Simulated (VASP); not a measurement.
# MgS (R3m) in VASP: a series of runs, part 2 of 2

VASP 6.6.1.

## (3) Relaxation of the atoms, LDA (strained cell)

File INCAR:

```
SYSTEM = MgS
PREC = Accurate
ENCUT = 520
EDIFF = 1E-7
ISMEAR = 0
SIGMA = 0.02
LREAL = .FALSE.
LASPH = .TRUE.
NELM = 120
ALGO = Normal
ISIF = 2
LWAVE = .FALSE.
LCHARG = .FALSE.
IBRION = 2
NSW = 60
EDIFFG = -0.002
GGA_COMPAT = .FALSE.
NELMIN = 4
```

File KPOINTS:

```
Automatic mesh
0
G
  6 6 6
  0 0 0
```

File POSCAR:

```
MgS
1.0
   -0.0242659762      2.7810931390      2.7810931390
    2.7810931390     -0.0242659762      2.7810931390
    2.7810931390      2.7810931390     -0.0242659762
Mg S
1 1
Direct
   -0.0008555270     -0.0008555270     -0.0008555270
    0.2508555270      0.2508555270      0.2508555270
```

Potentials or basis: VASP PAW LDA potentials, release 64 (Mg, S).

Run with:

```sh
cat potpaw_LDA.64/Mg/POTCAR potpaw_LDA.64/S/POTCAR > POTCAR
mpirun -np 1 vasp_std > vasp.out
```

OUTCAR:

```text
SYSTEM = MgS
   PREC = Accurate
   ENCUT = 520
   EDIFF = 1E-7
   ISMEAR = 0
   LREAL = .FALSE.
   LASPH = .TRUE.
   NELM = 120
   ISIF = 2
   IBRION = 2
   NSW = 60
   EDIFFG = -0.002
   NELMIN = 4

 ion  position               nearest neighbor table
   1  0.999  0.999  0.999-   2 2.41   2 2.42   2 2.42   2 2.42
   2  0.251  0.251  0.251-   1 2.41   1 2.42   1 2.42   1 2.42

  LATTYP: Found a trigonal (rhomboedric) cell.
 ALAT       =     3.9331344921
 COS(alpha) =     0.4912559625

  Lattice vectors:

 A1 = (  -0.0242659762,   2.7810931390,   2.7810931390)
 A2 = (   2.7810931390,  -0.0242659762,   2.7810931390)
 A3 = (   2.7810931390,   2.7810931390,  -0.0242659762)

Analysis of symmetry for initial positions (statically):
=====================================================================
 Subroutine PRICEL returns:
 Original cell was already a primitive cell.

 Routine SETGRP: Setting up the symmetry group for a
 trigonal (rhombohedral) supercell.

 Subroutine GETGRP returns: Found  6 space group operations
 (whereof  6 operations were pure point group operations)
 out of a pool of 12 trial point group operations.

The static configuration has the point symmetry C_3v.

Analysis of symmetry for dynamics (positions and initial velocities):
=====================================================================
 Subroutine PRICEL returns:
 Original cell was already a primitive cell.

 Routine SETGRP: Setting up the symmetry group for a
 trigonal (rhombohedral) supercell.

 Subroutine GETGRP returns: Found  6 space group operations
 (whereof  6 operations were pure point group operations)
[... 171 lines left out ...]
     2.781093139  2.781093139 -0.024265976     0.179011268  0.179011268 -0.177449334

 POSITION                                       TOTAL-FORCE (eV/Angst)
 -----------------------------------------------------------------------------------
      5.53318      5.53318      5.53318        -0.002710     -0.002710     -0.002710
      1.38922      1.38922      1.38922         0.002710      0.002710      0.002710
 -----------------------------------------------------------------------------------
    total drift:                               -0.000058     -0.000058     -0.000058

  FREE ENERGIE OF THE ION-ELECTRON SYSTEM (eV)
  ---------------------------------------------------
  free  energy   TOTEN  =        -9.3922232037 eV

  energy  without entropy=       -9.3922232037  energy(sigma->0) =       -9.39222320

--------------------------------------- Ionic step        2  -------------------------------------------

 number of electron       8.0000000 magnetization

 Free energy of the ion-electron system (eV)
  ---------------------------------------------------
  ext. energy  EPLUGINS =         0.00000000
  ---------------------------------------------------
  free energy    TOTEN  =        -9.39222463 eV

  energy without entropy =       -9.39222463  energy(sigma->0) =       -9.39222463

 E-fermi :   1.3692     XC(G=0):  -8.9153

 val. band max:        1.2086553853   @ k =   0.0000   0.0000   0.0000
 cond. band min:       4.5488684502   @ k =   0.0000   0.0000   0.0000
 fundamental gap:      3.3402130649
 Fermi energy:         1.3691736505

 k-point     1 :       0.0000    0.0000    0.0000
  band No.  band energies     occupation
      1     -10.2211      2.00000
      2       1.1282      2.00000
      3       1.1282      2.00000
      4       1.2087      2.00000
      5       4.5489      0.00000
      6       8.9647      0.00000
      7       8.9647      0.00000
      8       9.1460      0.00000
[... 243 lines left out ...]
 k-point    24 :      -0.3333    0.5000    0.1667
  band No.  band energies     occupation
      1      -9.2000      2.00000
      2      -1.5174      2.00000
      3      -0.5278      2.00000
      4      -0.2113      2.00000
      5       5.9393      0.00000
      6       7.9131      0.00000
      7      10.4716      0.00000
      8      10.6291      0.00000

 [... further k-points ...]
[... 5 lines left out ...]
  --------------------------------------------------------------------------------------
  -------------------------------------------------------------------------------------
  Total       -0.0240270     -0.0240270     -0.0240270      0.0676441      0.0676441      0.0676441
  in kB       -0.8832542     -0.8832542     -0.8832542      2.4866617      2.4866617      2.4866617
  external PRESSURE =      -0.8832542 kB  Pullay stress =       0.0000000 kB

 VOLUME and BASIS-vectors are now :
 -----------------------------------------------------------------------------
  energy-cutoff  :      520.00
  volume of cell :       43.58
      direct lattice vectors                 reciprocal lattice vectors
    -0.024265976  2.781093139  2.781093139    -0.177449334  0.179011268  0.179011268
     2.781093139 -0.024265976  2.781093139     0.179011268 -0.177449334  0.179011268
     2.781093139  2.781093139 -0.024265976     0.179011268  0.179011268 -0.177449334

 POSITION                                       TOTAL-FORCE (eV/Angst)
 -----------------------------------------------------------------------------------
      5.53305      5.53305      5.53305        -0.001100     -0.001100     -0.001100
      1.38935      1.38935      1.38935         0.001100      0.001100      0.001100
 -----------------------------------------------------------------------------------
    total drift:                               -0.000072     -0.000072     -0.000072

  FREE ENERGIE OF THE ION-ELECTRON SYSTEM (eV)
  ---------------------------------------------------
  free  energy   TOTEN  =        -9.3922246343 eV

  energy  without entropy=       -9.3922246343  energy(sigma->0) =       -9.39222463

 reached required accuracy - stopping structural energy minimisation
```

OSZICAR:

```text
N       E                     dE             d eps       ncg     rms          rms(c)
DAV:   1     0.239508777748E+02    0.23951E+02   -0.36015E+03   536   0.791E+02
DAV:   2    -0.868865107084E+01   -0.32640E+02   -0.29617E+02   696   0.106E+02
DAV:   3    -0.994530019571E+01   -0.12566E+01   -0.12566E+01   616   0.292E+01
DAV:   4    -0.995127089451E+01   -0.59707E-02   -0.59707E-02   848   0.226E+00
DAV:   5    -0.995127510753E+01   -0.42130E-05   -0.42130E-05   648   0.559E-02    0.414E+00
DAV:   6    -0.945094823185E+01    0.50033E+00   -0.14327E+00   512   0.561E+00    0.320E+00
DAV:   7    -0.939692613315E+01    0.54022E-01   -0.24113E-01   632   0.239E+00    0.228E+00
DAV:   8    -0.939262165789E+01    0.43045E-02   -0.10059E-02   664   0.836E-01    0.952E-01
DAV:   9    -0.939218921199E+01    0.43245E-03   -0.10391E-03   592   0.215E-01    0.318E-01
DAV:  10    -0.939222104398E+01   -0.31832E-04   -0.42399E-05   688   0.435E-02    0.801E-02
DAV:  11    -0.939222320825E+01   -0.21643E-05   -0.11466E-05   576   0.197E-02    0.319E-02
DAV:  12    -0.939222320375E+01    0.45072E-08   -0.50895E-07   680   0.433E-03
   1 F= -.93922232E+01 E0= -.93922232E+01  d E =-.939222E+01
       N       E                     dE             d eps       ncg     rms          rms(c)
DAV:   1    -0.939222444314E+01   -0.12349E-05   -0.69779E-05   544   0.523E-02    0.317E-03
DAV:   2    -0.939222466278E+01   -0.21964E-06   -0.25327E-06   688   0.140E-02    0.162E-03
DAV:   3    -0.939222464244E+01    0.20340E-07   -0.35270E-08   472   0.141E-03    0.106E-03
DAV:   4    -0.939222463431E+01    0.81267E-08   -0.55406E-08   304   0.155E-03
   2 F= -.93922246E+01 E0= -.93922246E+01  d E =-.143056E-05
```

CONTCAR:

```text
MgS
   1.00000000000000
    -0.0242659762000000    2.7810931390000002    2.7810931390000002
     2.7810931390000002   -0.0242659762000000    2.7810931390000002
     2.7810931390000002    2.7810931390000002   -0.0242659762000000
  Mg              S
     1     1
Direct
     0.9991208652392077    0.9991208652392077    0.9991208652392077
     0.2508791347607923    0.2508791347607923    0.2508791347607923

  0.00000000E+00  0.00000000E+00  0.00000000E+00
  0.00000000E+00  0.00000000E+00  0.00000000E+00
```

It took 16 s on 1 thread of Intel Xeon 8481C, shared host; peak memory 0.15 GiB.

What came out:

```yaml
Free_energy: -9.3922 eV
Energy_gained_by_relaxing: 0.0 meV/atom
Ionic_steps: 2
Pressure_after_relaxing: -0.1 GPa
Band_gap_on_the_k_mesh: 3.34 eV
```

Final structure:
```
Mg S
1.0
    -0.02427    2.78109    2.78109
     2.78109   -0.02427    2.78109
     2.78109    2.78109   -0.02427
Mg S
1 1
Direct
  0.99912 0.99912 0.99912
  0.25088 0.25088 0.25088
```

Levels at points of the mesh, in eV from the valence-band top:
```tsv
k point	band 1	band 2	band 3	band 4	band 5	band 6	band 7	band 8
(0.00, 0.00, 0.00)	-11.43	-0.08	-0.08	0.00	3.34	7.76	7.76	7.94
(0.50, 0.00, 0.00)	-10.67	-3.42	-0.41	-0.36	4.98	7.44	7.54	8.50
(0.50, 0.50, 0.00)	-10.42	-3.05	-1.20	-1.12	3.57	5.43	11.21	12.26
(0.50, 0.50, 0.50)	-10.64	-3.38	-0.45	-0.45	4.90	7.39	7.39	8.51
```

Caveat: the cell differs from its parent crystal (strained cell). A k mesh can miss the band edges.

## (4) Single point, LDA

File INCAR:

```
SYSTEM = MgS
  ALGO = Normal
  EDIFF = 1E-6
  ENCUT = 600
  GGA = CA
  GGA_COMPAT = .FALSE.
  ISIF = 2
  ISMEAR = 0
  LASPH = .TRUE.
  LCHARG = .FALSE.
  LREAL = .FALSE.
  LWAVE = .FALSE.
  NBANDS = 11
  NELM = 120
  PREC = Accurate
  SIGMA = 0.01
```

File KPOINTS:

```
k-points
0
G
  6 6 6
  0 0 0
```

File POSCAR:

```
MgS
1.0
   -0.0242659762      2.7810931390      2.7810931390
    2.7810931390     -0.0242659762      2.7810931390
    2.7810931390      2.7810931390     -0.0242659762
Mg S
1 1
Direct
   -0.0008703982     -0.0008703982     -0.0008703982
    0.2508703982      0.2508703982      0.2508703982
```

Potentials or basis: VASP PAW LDA potentials, release 64 (Mg, S).

Run with:

```sh
cat potpaw_LDA.64/Mg/POTCAR potpaw_LDA.64/S/POTCAR > POTCAR
mpirun -np 1 vasp_std > vasp.out
```

OUTCAR:

```text
SYSTEM = MgS
   EDIFF = 1E-6
   ENCUT = 600
   GGA = CA
   ISIF = 2
   ISMEAR = 0
   LASPH = .TRUE.
   LREAL = .FALSE.
   NELM = 120
   PREC = Accurate

 ion  position               nearest neighbor table
   1  0.999  0.999  0.999-   2 2.41   2 2.42   2 2.42   2 2.42
   2  0.251  0.251  0.251-   1 2.41   1 2.42   1 2.42   1 2.42

  LATTYP: Found a trigonal (rhomboedric) cell.
 ALAT       =     3.9331344921
 COS(alpha) =     0.4912559625

  Lattice vectors:

 A1 = (  -0.0242659762,   2.7810931390,   2.7810931390)
 A2 = (   2.7810931390,  -0.0242659762,   2.7810931390)
[... 513 lines left out ...]
      7      10.4715      0.00000
      8      10.6289      0.00000
      9      13.7353      0.00000
     10      15.0718      0.00000
     11      15.1559      0.00000

 [... further k-points ...]
[... 5 lines left out ...]
  --------------------------------------------------------------------------------------
  -------------------------------------------------------------------------------------
  Total       -0.0201459     -0.0201459     -0.0201459      0.0683633      0.0683633      0.0683633
  in kB       -0.7405817     -0.7405817     -0.7405817      2.5131019      2.5131019      2.5131019
  external PRESSURE =      -0.7405817 kB  Pullay stress =       0.0000000 kB

 VOLUME and BASIS-vectors are now :
 -----------------------------------------------------------------------------
  energy-cutoff  :      600.00
  volume of cell :       43.58
      direct lattice vectors                 reciprocal lattice vectors
    -0.024265976  2.781093139  2.781093139    -0.177449334  0.179011268  0.179011268
     2.781093139 -0.024265976  2.781093139     0.179011268 -0.177449334  0.179011268
     2.781093139  2.781093139 -0.024265976     0.179011268  0.179011268 -0.177449334

 POSITION                                       TOTAL-FORCE (eV/Angst)
 -----------------------------------------------------------------------------------
      5.53310      5.53310      5.53310        -0.001690     -0.001690     -0.001690
      1.38930      1.38930      1.38930         0.001690      0.001690      0.001690
 -----------------------------------------------------------------------------------
    total drift:                               -0.000100     -0.000100     -0.000100

  FREE ENERGIE OF THE ION-ELECTRON SYSTEM (eV)
  ---------------------------------------------------
  free  energy   TOTEN  =        -9.3925375157 eV

  energy  without entropy=       -9.3925375157  energy(sigma->0) =       -9.39253752
```

OSZICAR:

```text
N       E                     dE             d eps       ncg     rms          rms(c)
DAV:   1     0.256771151437E+02    0.25677E+02   -0.37408E+03   704   0.655E+02
DAV:   2    -0.798240297385E+01   -0.33660E+02   -0.32229E+02   872   0.105E+02
DAV:   3    -0.993597917196E+01   -0.19536E+01   -0.19492E+01   854   0.273E+01
DAV:   4    -0.995150263576E+01   -0.15523E-01   -0.15522E-01   850   0.294E+00
DAV:   5    -0.995165913027E+01   -0.15649E-03   -0.15649E-03   877   0.290E-01    0.414E+00
DAV:   6    -0.945032016245E+01    0.50134E+00   -0.12350E+00   794   0.408E+00    0.311E+00
DAV:   7    -0.939736600613E+01    0.52954E-01   -0.23452E-01   850   0.189E+00    0.230E+00
DAV:   8    -0.939341401771E+01    0.39520E-02   -0.13861E-02   797   0.684E-01    0.118E+00
DAV:   9    -0.939251539475E+01    0.89862E-03   -0.20601E-03   840   0.224E-01    0.356E-01
DAV:  10    -0.939253699342E+01   -0.21599E-04   -0.63253E-05   806   0.432E-02    0.119E-01
DAV:  11    -0.939253754817E+01   -0.55475E-06   -0.28524E-05   845   0.235E-02    0.399E-02
DAV:  12    -0.939253751568E+01    0.32497E-07   -0.77997E-07   502   0.489E-03
   1 F= -.93925375E+01 E0= -.93925375E+01  d E =-.386817E-53
```

stdout:

```text
POSCAR found type information on POSCAR MgS
 POSCAR found :  2 types and       2 ions
 scaLAPACK will be used
 LDA part: xc-table for (Slater(with rela. corr.)+CA(PZ))
 , standard interpolation
 POSCAR, INCAR and KPOINTS ok, starting setup
 FFT: planning ... GRIDC
 FFT: planning ... GRID_SOFT
 FFT: planning ... GRID
 WAVECAR not read
 entering main loop
```

Wall time 6.5 s (1 thread of Intel Xeon 8481C, shared host); peak memory 0.16 GiB.

Results:

```yaml
Free_energy: -9.3925 eV
Pressure: -0.1 GPa
Band_gap_on_the_k_mesh: 3.34 eV
```

Forces in eV/Å, atoms in the order of the input:
```
Mg  -0.002 -0.002 -0.002
S    0.002  0.002  0.002
```
